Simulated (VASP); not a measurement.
# P (Pm-3m) in VASP: further runs

Runs on P. Level: PBEsol+D3(BJ). Tasks: single point, relaxation of cell and atoms.

All numbers are computed with VASP 6.6.1; they aren't measurements. Logs are shortened: lines on timing, memory, paths and dates and some standing lists are left out, and cuts for length are marked.

## (1) The cell of the first run

The structure is cubic, space group Pm-3m (No. 221). Conventional cell: a = 1.898 Å, b = 1.898 Å, c = 1.898 Å, α = 90.00°, β = 90.00°, γ = 90.00°. P (site symmetry m-3m) has 6 P at 1.90 Å within 2.5 Å.

This isn't the form of P at room conditions, which is orthorhombic.

## (2) Single point, PBEsol+D3(BJ)

Contents of INCAR:

```
SYSTEM = P
PREC = Accurate
ENCUT = 500
EDIFF = 1E-6
ISMEAR = 0
SIGMA = 0.1
LREAL = .FALSE.
LASPH = .TRUE.
NELM = 120
ALGO = Normal
ISIF = 2
LWAVE = .FALSE.
LCHARG = .FALSE.
GGA = PS
IVDW = 12
NBANDS = 8
GGA_COMPAT = .FALSE.
```

Contents of KPOINTS:

```
Automatic mesh
0
G
  28 28 28
  0 0 0
```

Contents of POSCAR:

```
P
1.0
    1.8984925543      0.0000000000      0.0000000000
    0.0000000000      1.8984925543      0.0000000000
    0.0000000000      0.0000000000      1.8984925543
P
1
Direct
    0.0000000000      0.0000000000      0.0000000000
```

Potentials or basis: VASP PAW PBE potentials, release 64 (P).

Started as:

```bash
cat potpaw_PBE.64/P/POTCAR > POTCAR
mpirun -np 1 vasp_std > vasp.out
```

OUTCAR:

```text
SYSTEM = P
   PREC = Accurate
   ENCUT = 500
   EDIFF = 1E-6
   ISMEAR = 0
   LREAL = .FALSE.
   LASPH = .TRUE.
   NELM = 120
   ISIF = 2
   GGA = PS
   IVDW = 12
 IVDW          = 12

 ion  position               nearest neighbor table
   1  0.000  0.000  0.000-

  LATTYP: Found a simple cubic cell.
 ALAT       =     1.8984925543

  Lattice vectors:

 A1 = (   1.8984925543,   0.0000000000,   0.0000000000)
 A2 = (   0.0000000000,   1.8984925543,   0.0000000000)
 A3 = (   0.0000000000,   0.0000000000,   1.8984925543)

Analysis of symmetry for initial positions (statically):
=====================================================================
 Subroutine PRICEL returns:
 Original cell was already a primitive cell.

 Routine SETGRP: Setting up the symmetry group for a
 simple cubic supercell.

 Subroutine GETGRP returns: Found 48 space group operations
 (whereof 48 operations were pure point group operations)
 out of a pool of 48 trial point group operations.

The static configuration has the point symmetry O_h .

Analysis of symmetry for dynamics (positions and initial velocities):
=====================================================================
 Subroutine PRICEL returns:
 Original cell was already a primitive cell.

 Routine SETGRP: Setting up the symmetry group for a
 simple cubic supercell.

 Subroutine GETGRP returns: Found 48 space group operations
 (whereof 48 operations were pure point group operations)
 out of a pool of 48 trial point group operations.

The dynamic configuration has the point symmetry O_h .

 Subroutine INISYM returns: Found 48 space group operations
 (whereof 48 operations are pure point group operations),
 and found     1 'primitive' translations

----------------------------------------------------------------------------------------

                                     Primitive cell

  volume of cell :       6.8427

  direct lattice vectors                    reciprocal lattice vectors
     1.898492554  0.000000000  0.000000000     0.526733696  0.000000000  0.000000000
     0.000000000  1.898492554  0.000000000     0.000000000  0.526733696  0.000000000
     0.000000000  0.000000000  1.898492554     0.000000000  0.000000000  0.526733696

  length of vectors
     1.898492554  1.898492554  1.898492554     0.526733696  0.526733696  0.526733696

  position of ions in fractional coordinates (direct lattice)
     0.000000000  0.000000000  0.000000000

  ion indices of the primitive-cell ions
   primitive index   ion index
                 1           1

----------------------------------------------------------------------------------------

 KPOINTS: Automatic mesh

Automatic generation of k-mesh.
 Grid dimensions read from file:
 generate k-points for:   28   28   28

 Generating k-lattice:

  Cartesian coordinates                     Fractional coordinates (reciprocal lattice)
     0.018811918  0.000000000  0.000000000     0.035714286  0.000000000  0.000000000
     0.000000000  0.018811918  0.000000000     0.000000000  0.035714286  0.000000000
     0.000000000  0.000000000  0.018811918     0.000000000  0.000000000  0.035714286

  Length of vectors
     0.018811918  0.018811918  0.018811918

  Shift w.r.t. Gamma in fractional coordinates (k-lattice)
     0.000000000  0.000000000  0.000000000

 Subroutine IBZKPT returns following result:
 ===========================================

 Found    680 irreducible k-points:

 Following reciprocal coordinates:
            Coordinates               Weight
  0.000000  0.000000  0.000000      1.000000
  0.035714  0.000000  0.000000      6.000000
  0.071429  0.000000  0.000000      6.000000
  0.107143  0.000000  0.000000      6.000000
  0.142857  0.000000  0.000000      6.000000
  0.178571  0.000000  0.000000      6.000000
[... 16 lines left out ...]
  0.285714  0.035714  0.000000     24.000000
  0.321429  0.035714  0.000000     24.000000
 [... further k-points ...]
   k-points           NKPTS =    680   k-points in BZ     NKDIM =    680   number of bands    NBANDS=      8
   number of dos      NEDOS =    301   number of ions     NIONS =      1
   total plane-waves  NPLWV =   2744
   dimension x,y,z NGX =    14 NGY =   14 NGZ =   14
   dimension x,y,z NGXF=    28 NGYF=   28 NGZF=   28
   ions per type =               1
   NGX,Y,Z   is equivalent  to a cutoff of  12.26, 12.26, 12.26 a.u.
   NGXF,Y,Z  is equivalent  to a cutoff of  24.52, 24.52, 24.52 a.u.
 SYSTEM =  P
   PREC   = accura    normal or accurate (medium, high low for compatibility)
   ISTART =      0    job   : 0-new  1-cont  2-samecut
   ICHARG =      2    charge: 1-file 2-atom 10-const
   ISPIN  =      1    spin polarized calculation?
   LNONCOLLINEAR =      F non collinear calculations
   LSORBIT =      F    spin-orbit coupling
   LASPH  =      T    aspherical Exc in radial PAW
   ENCUT  =  500.0 eV  36.75 Ry    6.06 a.u.   3.46  3.46  3.46*2*pi/ulx,y,z
   NELM   =    120;   NELMIN=  2; NELMDL= -5     # of ELM steps
   EDIFF  = 0.1E-05   stopping-criterion for ELM
   LREAL  =      F    real-space projection
[... 7 lines left out ...]
   TEBEG  =    0.0;   TEEND  =   0.0 temperature during run
   PSTRESS=    0.0 pullay stress
   NELECT =       5.0000    total number of electrons
   NUPDOWN=      -1.0000    fix difference up-down
   EMIN   =  10.00;   EMAX   =-10.00  energy-range for DOS
   EFERMI =   0.00;   METHOD = LEGACY
   ISMEAR =     0;   SIGMA  =   0.10  broadening in eV -4-tet -1-fermi 0-gaus
   EFERMI_NEDOS =   21; number of points for ismear=-14 and -15
   IALGO  =     38    algorithm
   IMIX   =      4    mixing-type and parameters
     AMIX     =   0.40;   BMIX     =  1.00
     AMIX_MAG =   1.60;   BMIX_MAG =  1.00
  volume/ion in A,a.u.               =       6.84        46.18
  Fermi-wavevector in a.u.,A,eV,Ry     =   1.474538  2.786473 29.582630  2.174262
  Thomas-Fermi vector in A             =   2.589297
   LORBIT       =      0    0 simple, 1 ext, 2 COOP (PROOUT), +10 PAW based schemes
   GGA     = PS    functional components
   LHFCALC =     F    Hartree Fock is set to
   AEXX    =    0.0000 exact exchange contribution
   IVDW    =    12    specifies the selected vdW correction
   LEPSILON=     F    determine dielectric tensor
   LRPA    =     F    only Hartree local field effects (RPA)
 non-spin polarized calculation
 Gauss-broadening in eV      SIGMA  =   0.10
  energy-cutoff  :      500.00
  volume of cell :        6.84
 maximum number of plane-waves:       183
 NGX is ok and might be reduce to    14

 number of electron       4.9999998 magnetization

 Free energy of the ion-electron system (eV)
  ---------------------------------------------------
  ext. energy  EPLUGINS =         0.00000000
  ---------------------------------------------------
  free energy    TOTEN  =        -0.62622845 eV

  energy without entropy =       -0.62458482  energy(sigma->0) =       -0.62540663

 E-fermi :  23.1843     XC(G=0): -14.9186

 val. band max:       23.1724258470   @ k =   0.4643   0.3929   0.1786
 cond. band min:      23.2016450413   @ k =   0.4643   0.3214   0.3214
 fundamental gap:      0.0292191943
 Fermi energy:        23.1843124598

 k-point     1 :       0.0000    0.0000    0.0000
  band No.  band energies     occupation
      1      -2.6914      2.00000
      2      29.2095      0.00000
      3      29.2095      0.00000
      4      34.5637      0.00000
      5      34.5637      0.00000
      6      34.5637      0.00000
      7      50.1479      0.00000
      8      62.2631      0.00000

 k-point     2 :       0.0357    0.0000    0.0000
  band No.  band energies     occupation
      1      -2.6415      2.00000
      2      28.5445      0.00000
      3      29.2514      0.00000
      4      34.6024      0.00000
      5      34.6024      0.00000
      6      35.1800      0.00000
      7      50.2979      0.00000
      8      61.8284      0.00000

 k-point     3 :       0.0714    0.0000    0.0000
  band No.  band energies     occupation
      1      -2.4915      2.00000
      2      27.0646      0.00000
      3      29.3763      0.00000
      4      34.7189      0.00000
      5      34.7189      0.00000
      6      36.5100      0.00000
      7      50.7496      0.00000
      8      60.6960      0.00000

 k-point     4 :       0.1071    0.0000    0.0000
  band No.  band energies     occupation
      1      -2.2418      2.00000
      2      25.3001      0.00000
      3      29.5827      0.00000
      4      34.9131      0.00000
      5      34.9131      0.00000
      6      38.0150      0.00000
      7      51.5033      0.00000
      8      59.1712      0.00000

 k-point     5 :       0.1429    0.0000    0.0000
  band No.  band energies     occupation
      1      -1.8930      2.00000
      2      23.4437      0.00024
      3      29.8675      0.00000
      4      35.1855      0.00000
      5      35.1855      0.00000
      6      39.4962      0.00000
      7      52.5492      0.00000
      8      57.4707      0.00000
[... 177 lines left out ...]
 k-point    22 :       0.2500    0.0357    0.0000
  band No.  band energies     occupation
      1      -0.2093      2.00000
      2      17.9210      2.00000
      3      30.6475      0.00000
      4      36.5136      0.00000
      5      36.6693      0.00000
      6      43.6900      0.00000
      7      51.4921      0.00000
      8      52.2755      0.00000

 k-point    23 :       0.2857    0.0357    0.0000
  band No.  band energies     occupation
      1       0.5277      2.00000
      2      16.1463      2.00000
      3      31.1897      0.00000
      4      37.1026      0.00000
      5      37.2347      0.00000
      6      44.7595      0.00000
      7      49.8732      0.00000
      8      50.6258      0.00000

 k-point    24 :       0.3214    0.0357    0.0000
  band No.  band energies     occupation
      1       1.3590      2.00000
      2      14.4273      2.00000
      3      31.7631      0.00000
      4      37.7724      0.00000
      5      37.8650      0.00000
      6      45.6967      0.00000
      7      48.3916      0.00000
      8      49.0463      0.00000

 [... further k-points ...]

------------------------ aborting loop because EDIFF is reached ----------------------------------------

 Edisp (eV)   -0.84022

 E8    (eV) :    -0.5000

  FORCE on cell =-STRESS in cart. coord.  units (eV):
  Direction    XX          YY          ZZ          XY          YZ          ZX
  --------------------------------------------------------------------------------------
  -------------------------------------------------------------------------------------
  Total      17.01189    17.01189    17.01189    -0.00000     0.00000    -0.00000
  in kB    3983.23993  3983.23993  3983.23993    -0.00000     0.00000    -0.00000
  external pressure =     3983.24 kB  Pullay stress =        0.00 kB

 VOLUME and BASIS-vectors are now :
 -----------------------------------------------------------------------------
  energy-cutoff  :      500.00
  volume of cell :        6.84
      direct lattice vectors                 reciprocal lattice vectors
     1.898492554  0.000000000  0.000000000     0.526733696  0.000000000  0.000000000
     0.000000000  1.898492554  0.000000000     0.000000000  0.526733696  0.000000000
     0.000000000  0.000000000  1.898492554     0.000000000  0.000000000  0.526733696

 POSITION                                       TOTAL-FORCE (eV/Angst)
 -----------------------------------------------------------------------------------
      0.00000      0.00000      0.00000         0.000000      0.000000      0.000000
 -----------------------------------------------------------------------------------
    total drift:                                0.000000      0.000000      0.000000

  FREE ENERGIE OF THE ION-ELECTRON SYSTEM (eV)
  ---------------------------------------------------
  free  energy   TOTEN  =        -1.4664473624 eV

  energy  without entropy=       -1.4648037285  energy(sigma->0) =       -1.46562555
```

Wall time 13 s (1 thread of Intel Xeon (Emerald Rapids), shared host); peak memory 0.14 GiB.

What came out:

```
Free energy                : -1.4664 eV
Pressure                   : 398.3 GPa
Band gap on the k mesh     : zero (an odd number of electrons rules out a gap without spin polarisation)
Dispersion energy per atom : -0.840 eV
```

Caveat: the cell stands under pressure; the PAW data sets were made with another functional, which shifts forces and pressure a little; an odd number of electrons without spin polarisation forces a metal; a magnetic or distorted state may lie lower.

## (3) Relaxation of cell and atoms, PBEsol+D3(BJ), target pressure 400 GPa, at which the enthalpy is minimised

Contents of INCAR:

```
PREC = Accurate
ENCUT = 500
EDIFF = 1E-7
ISMEAR = 0
SIGMA = 0.1
LREAL = F
LASPH = T
NELM = 120
ALGO = Normal
ISIF = 3
LWAVE = F
LCHARG = F
GGA = PS
IVDW = 12
IBRION = 2
NSW = 70
EDIFFG = -0.004
PSTRESS = 4000.0
GGA_COMPAT = F
NELMIN = 4
```

Contents of KPOINTS:

```
regular mesh
0
Gamma
  28 28 28
```

POSCAR is that of step 2.

Potentials or basis: VASP PAW PBE potentials, release 64 (P).

Started as:

```bash
cat potpaw_PBE.64/P/POTCAR > POTCAR
mpirun -np 1 vasp_std > vasp.out
```

Wall time 19 s (1 thread of Intel Xeon 8481C, shared host); peak memory 0.14 GiB.

It converged, with:

- Free energy: -1.4457 eV
- Relaxed volume: 6.83 Å³/atom
- Relaxed cell: a = 1.898 Å, b = 1.898 Å, c = 1.898 Å, α = 90.00°, β = 90.00°, γ = 90.00°
- Space group after relaxing (to 0.1 Å): Pm-3m (No. 221)
- Energy change on relaxing (the run minimises the enthalpy): +20.8 meV/atom
- Ionic steps: 3
- Pressure after relaxing: 400.0 GPa
- Band gap on the k mesh: zero (an odd number of electrons rules out a gap without spin polarisation)
- Dispersion energy per atom: -0.841 eV

Step by step:
```
step  energy change (eV)  largest force (eV/Å)  pressure (GPa)  volume (Å³)
   1              0.0000                0.0000          398.34         6.84
   2              0.1771                0.0000          412.57         6.77
   3              0.0208                0.0000          400.01         6.83
```

Final structure:
```yaml
crystal:
  lattice:
    - [1.89772, 0.00000, 0.00000]
    - [0.00000, 1.89772, 0.00000]
    - [0.00000, 0.00000, 1.89772]
  atoms:
    - { symbol: P, position: [0.00000, 0.00000, 0.00000] }
```

Levels at points of the mesh, in eV from the Fermi level:
| k point | band 1 | band 2 | band 3 | band 4 | band 5 | band 6 |
| --- | --- | --- | --- | --- | --- | --- |
| (0.00, 0.00, 0.00) | -25.89 | 6.02 | 6.02 | 11.39 | 11.39 | 11.39 |
| (0.50, 0.00, 0.00) | -16.44 | -16.31 | 10.88 | 19.10 | 19.10 | 19.21 |
| (0.50, 0.50, 0.00) | -8.84 | -8.84 | -5.54 | -4.81 | 24.16 | 24.16 |
| (0.50, 0.50, 0.50) | -1.56 | -1.56 | -1.56 | 1.78 | 1.78 | 1.78 |

Caveat: the cell is relaxed towards a set pressure, so the run minimises the enthalpy, not the energy; the PAW data sets were made with another functional, which shifts forces and pressure a little; an odd number of electrons without spin polarisation forces a metal; a magnetic or distorted state may lie lower.

The gap in the log of VASP goes by the Fermi energy; the results here count the filled bands.